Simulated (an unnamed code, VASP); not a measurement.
Given: the input of a run of VASP 6.6.1 on HPbNO4.

Contents of INCAR:

```
SYSTEM = HPbNO4
ALGO = Normal ; EDIFF = 1E-6
ENCUT = 520 ; GGA = PE
ISIF = 2 ; ISMEAR = -1
LASPH = .True. ; LCHARG = .False.
LREAL = .False. ; LWAVE = .False.
NBANDS = 57 ; NELM = 60
PREC = Accurate ; SIGMA = 0.05
```

Contents of KPOINTS:

```
k-points
0
Gamma
  5 6 4
  0 0 0
```

File POSCAR:

```
HPbNO4
1.0
    6.7660725556      0.0000000000      0.0000000000
    0.0000000000      4.1714990752      0.0000000000
   -3.3451799225      0.0000000000      7.1762726775
H Pb N O
2 2 2 8
Direct
    0.2254900000      0.7500000000      0.5073000000
    0.7745100000      0.2500000000      0.4927000000
    0.3022900000      0.2500000000      0.2849400000
    0.6977100000      0.7500000000      0.7150600000
    0.2148400000      0.7500000000      0.8356700000
    0.7851600000      0.2500000000      0.1643300000
    0.3307800000      0.7500000000      0.4533800000
    0.4090900000      0.7500000000      0.8690100000
    0.1550800000      0.7500000000      0.9653700000
    0.0708300000      0.7500000000      0.6695500000
    0.6692200000      0.2500000000      0.5466100000
    0.5909100000      0.2500000000      0.1309900000
    0.8449200000      0.2500000000      0.0346300000
    0.9291700000      0.2500000000      0.3304500000
```

Potentials or basis: VASP PAW PBE potentials, release 64 (H, Pb_d, N, O).

Launch:

```bash
$ cat potpaw_PBE.64/H/POTCAR potpaw_PBE.64/Pb_d/POTCAR potpaw_PBE.64/N/POTCAR potpaw_PBE.64/O/POTCAR > POTCAR
$ mpirun -np 1 vasp_std > vasp.out
```

Q: Translate it to the unnamed code. Potentials there: unnamed-code PAW.

A: As run (the cutoff follows the program's own potentials):

Contents of input.yaml:

```yaml
crystal:
  lattice:
    - [6.7660725556, 0.0, 0.0]
    - [0.0, 4.1714990752, 0.0]
    - [-3.3451799225, 0.0, 7.1762726775]
  atoms:
    - { symbol: H, position: [0.22549, 0.75, 0.5073] }
    - { symbol: H, position: [0.77451, 0.25, 0.4927] }
    - { symbol: Pb, position: [0.30229, 0.25, 0.28494] }
    - { symbol: Pb, position: [0.69771, 0.75, 0.71506] }
    - { symbol: "N", position: [0.21484, 0.75, 0.83567] }
    - { symbol: "N", position: [0.78516, 0.25, 0.16433] }
    - { symbol: O, position: [0.33078, 0.75, 0.45338] }
    - { symbol: O, position: [0.40909, 0.75, 0.86901] }
    - { symbol: O, position: [0.15508, 0.75, 0.96537] }
    - { symbol: O, position: [0.07083, 0.75, 0.66955] }
    - { symbol: O, position: [0.66922, 0.25, 0.54661] }
    - { symbol: O, position: [0.59091, 0.25, 0.13099] }
    - { symbol: O, position: [0.84492, 0.25, 0.03463] }
    - { symbol: O, position: [0.92917, 0.25, 0.33045] }
hamiltonian:
  xc: pbe
  pseudopotentials: { kind: paw }
kpoints:
  mp_grid: { grid: [5, 6, 4] }
scf:
  occupations: { method: fermi_dirac, width: 0.05 }
output:
  forces: true
  stress: true
  eigenvalues: true
```

Potentials or basis: unnamed-code PAW.

Launch:

```sh
$ dft run input.yaml --threads 8 --pin off --max-ram 20480MiB --backend cpu --events-out ev --progress --plain --runs-dir out
```

Both were run:

|  | VASP | unnamed code | unnamed code less VASP |
| --- | --- | --- | --- |
| gap on the k mesh at the Fermi level (eV) | 3.09 | 3.11 | +0.020 |
| least direct gap on the mesh (eV) | 3.35 | 3.38 | +0.029 |
| pressure (GPa) | 4.7 | 4.0 | -0.73 |
| traceless stress, the component that is largest in VASP (GPa) | -3.49 | -2.55 | +0.944 |
| rms of the force components (eV/Å) | 0.620 | 0.444 | -0.1758 |

Atom by atom the forces differ by 0.180 eV/Å (rms over components).

Spin-orbit coupling is off throughout. Noted on VASP's run: the standard files for N, O and F lose accuracy on very short bonds. Noted on the unnamed code's run: odd divisions of the mesh miss points on the zone boundary, where band edges often lie, so the gap on the mesh can be too wide.

Time and hardware:

- unnamed code: 4.6 s of wall time on 8 threads of an Arm Neoverse V1, started by `dft run input.yaml --threads 8 --pin off --max-ram 20480MiB --backend cpu --events-out ev --progress --plain --runs-dir out`.

Each run was timed once on a host shared with other jobs, which can slow it. A time includes anything else that the run computed. The unnamed code was a development build.
